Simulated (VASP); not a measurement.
# Nd2Y2Cl in VASP: notebook

Runs on Nd2Y2Cl. Level: PBE. Tasks: single point, relaxation of cell and atoms.

Everything below comes from runs of VASP 6.6.1. Logs are shortened: lines on timing, memory, paths and dates and some standing lists are left out, and cuts for length are marked.

### Step 1. The cell of the first run

The structure is hexagonal, space group P6/mmm (No. 191). Conventional cell: a = 5.747 Å, b = 5.747 Å, c = 6.425 Å, α = 90.00°, β = 90.00°, γ = 120.00°. Nd (site symmetry -6m2) has 2 Y at 3.21 Å and 3 Nd at 3.32 Å and 3 Cl at 3.32 Å within 4.2 Å. Y (site symmetry -6m2) has 2 Nd at 3.21 Å and 3 Y at 3.32 Å within 4.2 Å. Within 4.4 Å of Cl (site symmetry 6/mmm) lie 6 Nd at 3.32 Å.

The cell was built from a structure type or drawn by symmetry, and may not be a known phase.

### Step 2. Single point, PBE

Input file INCAR:

```
SYSTEM = Nd2Y2Cl
ALGO = Normal
EDIFF = 1E-6
ENCUT = 500
GGA = PE
GGA_COMPAT = .FALSE.
ISIF = 2
ISMEAR = 0
LASPH = .TRUE.
LCHARG = .TRUE.
LELF = .TRUE.
LMAXMIX = 6
LREAL = .FALSE.
LVHAR = .TRUE.
LWAVE = .FALSE.
NBANDS = 34
NELM = 200
PREC = Accurate
SIGMA = 0.2
```

Input file KPOINTS:

```
k-points
0
G
  4 4 3
  0 0 0
```

Input file POSCAR:

```
Nd2Y2Cl
1.0
    5.7472302875      0.0000000000      0.0000000000
   -2.8736151437      4.9772474303      0.0000000000
    0.0000000000      0.0000000000      6.4252876039
Nd Y Cl
2 2 1
Direct
    0.3333333333      0.6666666667      0.5000000000
    0.6666666667      0.3333333333      0.5000000000
    0.3333333333      0.6666666667      0.0000000000
    0.6666666667      0.3333333333      0.0000000000
    0.0000000000      0.0000000000      0.5000000000
```

Potentials or basis: VASP PAW PBE potentials, release 64 (Nd_3, Y_sv, Cl), 4f in core.

Run with:

```sh
> cat potpaw_PBE.64/Nd_3/POTCAR potpaw_PBE.64/Y_sv/POTCAR potpaw_PBE.64/Cl/POTCAR > POTCAR
> mpirun -np 1 vasp_std > vasp.out
```

OUTCAR:

```text
SYSTEM = Nd2Y2Cl
   EDIFF = 1E-6
   ENCUT = 500
   GGA = PE
   ISIF = 2
   ISMEAR = 0
   LASPH = .TRUE.
   LREAL = .FALSE.
   NELM = 200
   PREC = Accurate

 ion  position               nearest neighbor table
   1  0.333  0.667  0.500-   3 3.21   3 3.21   2 3.32   2 3.32   2 3.32
   2  0.667  0.333  0.500-   4 3.21   4 3.21   1 3.32   1 3.32   1 3.32
   3  0.333  0.667  0.000-   1 3.21   1 3.21   4 3.32   4 3.32   4 3.32
   4  0.667  0.333  0.000-   2 3.21   2 3.21   3 3.32   3 3.32   3 3.32
   5  0.000  0.000  0.500-

  LATTYP: Found a hexagonal cell.
 ALAT       =     5.7472302875
 C/A-ratio  =     1.1179798412

  Lattice vectors:

 A1 = (   5.7472302875,   0.0000000000,   0.0000000000)
 A2 = (  -2.8736151437,   4.9772474303,   0.0000000000)
 A3 = (   0.0000000000,   0.0000000000,   6.4252876039)

Analysis of symmetry for initial positions (statically):
=====================================================================
 Subroutine PRICEL returns:
 Original cell was already a primitive cell.

 Routine SETGRP: Setting up the symmetry group for a
 hexagonal supercell.

 Subroutine GETGRP returns: Found 24 space group operations
 (whereof 24 operations were pure point group operations)
 out of a pool of 24 trial point group operations.

The static configuration has the point symmetry D_6h.

Analysis of symmetry for dynamics (positions and initial velocities):
=====================================================================
 Subroutine PRICEL returns:
 Original cell was already a primitive cell.

 Routine SETGRP: Setting up the symmetry group for a
 hexagonal supercell.

 Subroutine GETGRP returns: Found 24 space group operations
 (whereof 24 operations were pure point group operations)
 out of a pool of 24 trial point group operations.

The dynamic configuration has the point symmetry D_6h.

 Subroutine INISYM returns: Found 24 space group operations
 (whereof 24 operations are pure point group operations),
 and found     1 'primitive' translations

----------------------------------------------------------------------------------------

                                     Primitive cell

  volume of cell :     183.7978

  direct lattice vectors                    reciprocal lattice vectors
     5.747230287  0.000000000  0.000000000     0.173996856  0.100457132  0.000000000
    -2.873615144  4.977247430  0.000000000     0.000000000  0.200914263  0.000000000
     0.000000000  0.000000000  6.425287604     0.000000000  0.000000000  0.155635057

  length of vectors
     5.747230287  5.747230287  6.425287604     0.200914263  0.200914263  0.155635057

  position of ions in fractional coordinates (direct lattice)
     0.333333333  0.666666667  0.500000000
     0.666666667  0.333333333  0.500000000
     0.333333333  0.666666667  0.000000000
     0.666666667  0.333333333  0.000000000
     0.000000000  0.000000000  0.500000000

  ion indices of the primitive-cell ions
   primitive index   ion index
                 1           1
                 2           2
                 3           3
                 4           4
                 5           5

----------------------------------------------------------------------------------------

 KPOINTS: k-points

Automatic generation of k-mesh.
 Grid dimensions read from file:
 generate k-points for:    4    4    3

 Generating k-lattice:

  Cartesian coordinates                     Fractional coordinates (reciprocal lattice)
     0.043499214  0.025114283  0.000000000     0.250000000  0.000000000  0.000000000
     0.000000000  0.050228566  0.000000000     0.000000000  0.250000000  0.000000000
     0.000000000  0.000000000  0.051878352     0.000000000  0.000000000  0.333333333

  Length of vectors
     0.050228566  0.050228566  0.051878352

  Shift w.r.t. Gamma in fractional coordinates (k-lattice)
     0.000000000  0.000000000  0.000000000

 Subroutine IBZKPT returns following result:
 ===========================================

 Found      8 irreducible k-points:

 Following reciprocal coordinates:
            Coordinates               Weight
  0.000000  0.000000  0.000000      1.000000
  0.250000 -0.000000  0.000000      6.000000
  0.500000 -0.000000  0.000000      3.000000
  0.250000  0.250000  0.000000      6.000000
  0.000000  0.000000  0.333333      2.000000
  0.250000 -0.000000  0.333333     12.000000
  0.500000 -0.000000  0.333333      6.000000
  0.250000  0.250000  0.333333     12.000000
   k-points           NKPTS =      8   k-points in BZ     NKDIM =      8   number of bands    NBANDS=     34
   number of dos      NEDOS =    301   number of ions     NIONS =      5
   total plane-waves  NPLWV =  84672
   dimension x,y,z NGX =    42 NGY =   42 NGZ =   48
   dimension x,y,z NGXF=    84 NGYF=   84 NGZF=   96
   ions per type =               2   2   1
   NGX,Y,Z   is equivalent  to a cutoff of  12.15, 12.15, 12.42 a.u.
   NGXF,Y,Z  is equivalent  to a cutoff of  24.30, 24.30, 24.84 a.u.
 SYSTEM =  Nd2Y2Cl
   PREC   = accura    normal or accurate (medium, high low for compatibility)
   ISTART =      0    job   : 0-new  1-cont  2-samecut
   ICHARG =      2    charge: 1-file 2-atom 10-const
   ISPIN  =      1    spin polarized calculation?
   LNONCOLLINEAR =      F non collinear calculations
   LSORBIT =      F    spin-orbit coupling
   LASPH  =      T    aspherical Exc in radial PAW
   ENCUT  =  500.0 eV  36.75 Ry    6.06 a.u.  10.48 10.48 11.71*2*pi/ulx,y,z
   NELM   =    200;   NELMIN=  2; NELMDL= -5     # of ELM steps
   EDIFF  = 0.1E-05   stopping-criterion for ELM
   LREAL  =      F    real-space projection
   EDIFFG = 0.1E-04   stopping-criterion for IOM
   NSW    =      0    number of steps for IOM
   IBRION =     -1    ionic relax: 0-MD 1-quasi-New 2-CG
   NFREE  =      0    steps in history (QN), initial steepest desc. (CG)
   ISIF   =      2    stress and relaxation
   ISYM   =      2    0-nonsym 1-usesym 2-fastsym
   POTIM  = 0.5000    time-step for ionic-motion
   TEBEG  =    0.0;   TEEND  =   0.0 temperature during run
   PSTRESS=    0.0 pullay stress
   NELECT =      51.0000    total number of electrons
   NUPDOWN=      -1.0000    fix difference up-down
   EMIN   =  10.00;   EMAX   =-10.00  energy-range for DOS
   EFERMI =   0.00;   METHOD = LEGACY
   ISMEAR =     0;   SIGMA  =   0.20  broadening in eV -4-tet -1-fermi 0-gaus
   EFERMI_NEDOS =   21; number of points for ismear=-14 and -15
   IALGO  =     38    algorithm
   IMIX   =      4    mixing-type and parameters
     AMIX     =   0.40;   BMIX     =  1.00
     AMIX_MAG =   1.60;   BMIX_MAG =  1.00
  volume/ion in A,a.u.               =      36.76       248.07
  Fermi-wavevector in a.u.,A,eV,Ry     =   1.067787  2.017825 15.512951  1.140170
  Thomas-Fermi vector in A             =   2.203415
   LORBIT       =      0    0 simple, 1 ext, 2 COOP (PROOUT), +10 PAW based schemes
   GGA     = PE    functional components
   LHFCALC =     F    Hartree Fock is set to
   AEXX    =    0.0000 exact exchange contribution
   IVDW    =     0    specifies the selected vdW correction
   LEPSILON=     F    determine dielectric tensor
   LRPA    =     F    only Hartree local field effects (RPA)
 non-spin polarized calculation
 Gauss-broadening in eV      SIGMA  =   0.20
  energy-cutoff  :      500.00
  volume of cell :      183.80
 maximum number of plane-waves:      4703
 NGX is ok and might be reduce to    42
   NGX = 21   NGY = 21   NGZ = 23

 number of electron      50.9999999 magnetization

 Free energy of the ion-electron system (eV)
  ---------------------------------------------------
  ext. energy  EPLUGINS =         0.00000000
  ---------------------------------------------------
  free energy    TOTEN  =       -21.95455851 eV

  energy without entropy =      -21.78949904  energy(sigma->0) =      -21.87202878

 E-fermi :   2.5109     XC(G=0):  -8.7018

 val. band max:        2.4418515586   @ k =   0.5000  -0.0000   0.3333
 cond. band min:       2.5242089300   @ k =   0.2500   0.2500   0.0000
 fundamental gap:      0.0823573713
 Fermi energy:         2.5108774575

 k-point     1 :       0.0000    0.0000    0.0000
  band No.  band energies     occupation
      1     -40.5989      2.00000
      2     -40.5180      2.00000
      3     -35.8890      2.00000
      4     -35.6962      2.00000
      5     -20.7907      2.00000
      6     -20.7907      2.00000
[... 26 lines left out ...]
     33       4.4823      0.00000
     34       4.4892      0.00000

 k-point     2 :       0.2500   -0.0000    0.0000
  band No.  band energies     occupation
      1     -40.5886      2.00000
      2     -40.5284      2.00000
      3     -35.8649      2.00000
      4     -35.7212      2.00000
      5     -20.8068      2.00000
      6     -20.7511      2.00000
[... 26 lines left out ...]
     33       4.1440      0.00000
     34       4.3540      0.00000

 k-point     3 :       0.5000   -0.0000    0.0000
  band No.  band energies     occupation
      1     -40.5721      2.00000
      2     -40.5451      2.00000
      3     -35.8256      2.00000
      4     -35.7614      2.00000
      5     -20.8217      2.00000
      6     -20.6957      2.00000
[... 26 lines left out ...]
     33       4.6015      0.00000
     34       5.0628      0.00000

 k-point     4 :       0.2500    0.2500    0.0000
  band No.  band energies     occupation
      1     -40.5721      2.00000
      2     -40.5451      2.00000
      3     -35.8256      2.00000
      4     -35.7614      2.00000
      5     -20.8304      2.00000
      6     -20.6722      2.00000
[... 26 lines left out ...]
     33       4.4718      0.00000
     34       4.7532      0.00000

 k-point     5 :       0.0000    0.0000    0.3333
  band No.  band energies     occupation
      1     -40.5986      2.00000
      2     -40.5177      2.00000
      3     -35.8901      2.00000
      4     -35.6973      2.00000
      5     -20.7900      2.00000
      6     -20.7900      2.00000
[... 26 lines left out ...]
     33       4.4397      0.00000
     34       4.5043      0.00000

 k-point     6 :       0.2500   -0.0000    0.3333
  band No.  band energies     occupation
      1     -40.5884      2.00000
      2     -40.5281      2.00000
      3     -35.8660      2.00000
      4     -35.7223      2.00000
      5     -20.8060      2.00000
      6     -20.7504      2.00000
[... 26 lines left out ...]
     33       4.0101      0.00000
     34       4.7079      0.00000

 k-point     7 :       0.5000   -0.0000    0.3333
  band No.  band energies     occupation
      1     -40.5718      2.00000
      2     -40.5448      2.00000
      3     -35.8267      2.00000
      4     -35.7625      2.00000
      5     -20.8209      2.00000
      6     -20.6951      2.00000
[... 26 lines left out ...]
     33       4.0930      0.00000
     34       5.0266      0.00000

 k-point     8 :       0.2500    0.2500    0.3333
  band No.  band energies     occupation
      1     -40.5718      2.00000
      2     -40.5448      2.00000
      3     -35.8267      2.00000
      4     -35.7625      2.00000
      5     -20.8296      2.00000
      6     -20.6716      2.00000
[... 26 lines left out ...]
     33       4.2937      0.00000
     34       4.8369      0.00000

------------------------ aborting loop because EDIFF is reached ----------------------------------------

  FORCE on cell =-STRESS in cart. coord.  units (eV):
  Direction    XX          YY          ZZ          XY          YZ          ZX
  --------------------------------------------------------------------------------------
  -------------------------------------------------------------------------------------
  Total        0.2081740      0.2081740      0.5136448      0.0000000      0.0000000      0.0000000
  in kB        1.8146661      1.8146661      4.4774740      0.0000000      0.0000000      0.0000000
  external PRESSURE =       2.7022687 kB  Pullay stress =       0.0000000 kB

 VOLUME and BASIS-vectors are now :
 -----------------------------------------------------------------------------
  energy-cutoff  :      500.00
  volume of cell :      183.80
      direct lattice vectors                 reciprocal lattice vectors
     5.747230287  0.000000000  0.000000000     0.173996856  0.100457132  0.000000000
    -2.873615144  4.977247430  0.000000000     0.000000000  0.200914263  0.000000000
     0.000000000  0.000000000  6.425287604     0.000000000  0.000000000  0.155635057

 POSITION                                       TOTAL-FORCE (eV/Angst)
 -----------------------------------------------------------------------------------
     -0.00000      3.31816      3.21264         0.000000      0.000000     -0.000000
      2.87362      1.65908      3.21264         0.000000     -0.000000      0.000000
     -0.00000      3.31816      0.00000        -0.000000      0.000000     -0.000000
      2.87362      1.65908      0.00000         0.000000      0.000000     -0.000000
      0.00000      0.00000      3.21264         0.000000      0.000000     -0.000000
 -----------------------------------------------------------------------------------
    total drift:                               -0.000000      0.000000      0.000000

  FREE ENERGIE OF THE ION-ELECTRON SYSTEM (eV)
  ---------------------------------------------------
  free  energy   TOTEN  =       -21.9545585124 eV

  energy  without entropy=      -21.7894990396  energy(sigma->0) =      -21.87202878
```

Wall time 38 s (1 thread of Intel Xeon 6975P-C (Granite Rapids), shared host); peak memory 0.3 GiB.

Results:

| Quantity | Value |
| --- | --- |
| Free energy | -21.9546 eV |
| Pressure | 0.3 GPa |
| Band gap on the k mesh | zero (an odd number of electrons rules out a gap without spin polarisation) |

Stress tensor (GPa, compression positive):
```
0.18 0.00 0.00
0.00 0.18 0.00
0.00 0.00 0.45
```

Caveat: spin-orbit coupling is left out, which moves the levels of the heavy elements; the 4f electrons are frozen in the core, so they carry no moment and show no levels; an odd number of electrons without spin polarisation forces a metal; a magnetic or distorted state may lie lower; the run has no spin polarisation. Spin polarisation is off, so any magnetic state and its effect on volume and gap are missing.

(Continued in part 2 of 2.)
